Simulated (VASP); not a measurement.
Runs of VASP 6.6.1 on LaPd2. The structure is that of space group I4/mmm (No. 139), or close to it. The cells are those of the table. 

```tsv
cell	gap on the mesh (eV)	pressure (GPa)
a = 5.279 Å, angles 135.9, 135.9, 64.2°, 3 atoms	none	1.1
a = 5.309 Å, angles 135.2, 135.2, 65.2°, 3 atoms	none	-1.8
a = 5.234 Å, angles 136.9, 136.9, 62.6°, 3 atoms	none	6.6
a = 5.264 Å, angles 136.2, 136.2, 63.7°, 3 atoms	none	2.7
a = 5.325 Å, angles 134.9, 134.9, 65.8°, 3 atoms	none	(b)
a = 5.294 Å, angles 135.5, 135.5, 64.7°, 3 atoms	none	-0.5
a = 5.356 Å, angles 134.2, 134.2, 66.8°, 3 atoms	none	(a)
```

Alike in all rows: task single point; level PBE; potentials or basis VASP PAW PBE potentials, release 64 (La, Pd); no spin polarisation; k mesh 8 × 8 × 8; cutoff (eV) 520; smearing fermi-dirac 0.05 eV.

Task: Estimate the missing entries.

Result: (a) -5.0; (b) -3.0.

Caveats: spin-orbit coupling is left out, which moves the levels of the heavy elements; the cell stands under tension (at least some runs); the cell stands under pressure (at least some runs).

A k mesh can miss the band edges, and the runs leave out spin-orbit coupling on La, Pd.

A gap of «none» marks levels without a gap at the run's occupations.

Timing: 7 timed runs behind this (PBE single point; inputs of 3 atoms) needed 2.1 to 8.3 min of wall time each (median 3 min), on one MPI rank of Intel Xeon Platinum 8488C (Sapphire Rapids). Launch command: `mpirun -np 1 vasp_std > vasp.out`. The hosts were shared, so the times are rough.
